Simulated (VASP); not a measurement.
Set up this calculation in VASP 6.6.1, as the native input.

```yaml
Task: relaxation of cell and atoms
Functional: PBEsol
Dispersion: D3(BJ)
Potentials_or_basis: VASP PAW PBE potentials, release 64 (P)
Cutoff: 500 eV
k_mesh: 24 × 24 × 24
Occupations: gaussian, width 0.1 eV
Spin: no spin polarisation
Target_pressure: 120 GPa
Dipole_correction: no
Further_INCAR_settings: ALGO = Normal; EDIFF = 1e-07; IBRION = 2; EDIFFG = -0.004; NSW = 70; ISIF = 3
```

The structure of P lies in POSCAR:

```
P
1.0
   -1.2881385324      1.2881385324      1.2881385324
    1.2881385324     -1.2881385324      1.2881385324
    1.2881385324      1.2881385324     -1.2881385324
P
1
Direct
    0.0000000000      0.0000000000      0.0000000000
```

This isn't the form of P at room conditions, which is orthorhombic.

The input as run:

INCAR

```
PREC = Accurate ; ENCUT = 500
EDIFF = 1E-7 ; ISMEAR = 0
SIGMA = 0.1 ; LREAL = False
LASPH = True ; NELM = 120
ALGO = Normal ; ISIF = 3
LWAVE = False ; LCHARG = False
GGA = PS ; IVDW = 12
IBRION = 2 ; NSW = 70
EDIFFG = -0.004 ; PSTRESS = 1200.0
GGA_COMPAT = False ; NELMIN = 4
```

KPOINTS

```
regular mesh
0
Gamma
  24 24 24
```

Potentials or basis: VASP PAW PBE potentials, release 64 (P).

Launch:

```bash
$ cat potpaw_PBE.64/P/POTCAR > POTCAR
$ mpirun -np 1 vasp_std > vasp.out
```

It gave:

- Pressure after relaxing: 120.0 GPa
- Band gap on the k mesh: zero (an odd number of electrons rules out a gap without spin polarisation)
- Dispersion energy per atom: -0.671 eV

Caveat: the cell is relaxed towards a set pressure, so the run minimises the enthalpy, not the energy; the PAW data sets were made with another functional, which shifts forces and pressure a little; an odd number of electrons without spin polarisation forces a metal; a magnetic or distorted state may lie lower.

It took 11 s on 1 thread of Intel(R) Xeon(R) Processor (Emerald Rapids) (shared host), peak memory 0.13 GiB.
